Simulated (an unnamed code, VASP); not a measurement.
## Two plane-wave programs on RuBrCl

```xyz
3
Lattice="3.6616 0.0000 0.0000 -1.8308 3.1711 0.0000 0.0000 0.0000 29.9556" Properties=species:S:1:pos:R:3 pbc="T T T"
Ru    0.0000    0.0000    9.0304
Cl    0.0000    2.1141   10.2793
Br    1.8308    1.0570    7.6903
```

Alike in both runs: task single point; functional r2SCAN; k mesh 12 × 12 × 1; no spin polarisation.

```csv
,VASP,unnamed code
version,VASP 6.6.1,unnamed code
potentials or method,"VASP PAW PBE potentials, release 64 (Ru_pv, Cl, Br)","plane waves, PAW"
plane-wave cutoff (eV),520,500
occupations,"gaussian, width 0.01 eV",fixed
valence electrons in the cell,28,30
```

```tsv
	VASP	unnamed code	unnamed code less VASP
gap on the k mesh at the Fermi level (eV)	1.62	1.62	+0.005
rms of the force components (eV/Å)	0.011	0.001	-0.0104
```

VASP's potentials were made for PBE, not for r2SCAN. Atom by atom the forces differ by 0.011 eV/Å (rms over components). VASP's potentials hold 28 valence electrons a cell and the unnamed code's 30, so a difference there can come from the potentials and not from the codes.

Cost of the runs:

|  | VASP | unnamed code |
| --- | --- | --- |
| wall time | not given | 41 s |
| run on | 1 core | 2 threads |
| processor | Intel Xeon 6975P-C (Granite Rapids) | Arm Neoverse N1 |
| launch command | `mpirun -np 1 vasp_std > vasp.out` | `dft run input.yaml --threads 2 --pin off --max-ram 2764MiB --backend cpu --events-out ev --progress --plain --runs-dir out` |

Each run was timed once on a shared host, so it is rough. A time includes anything else that the run computed. The unnamed code was a development build. These times show the scale of the cost.
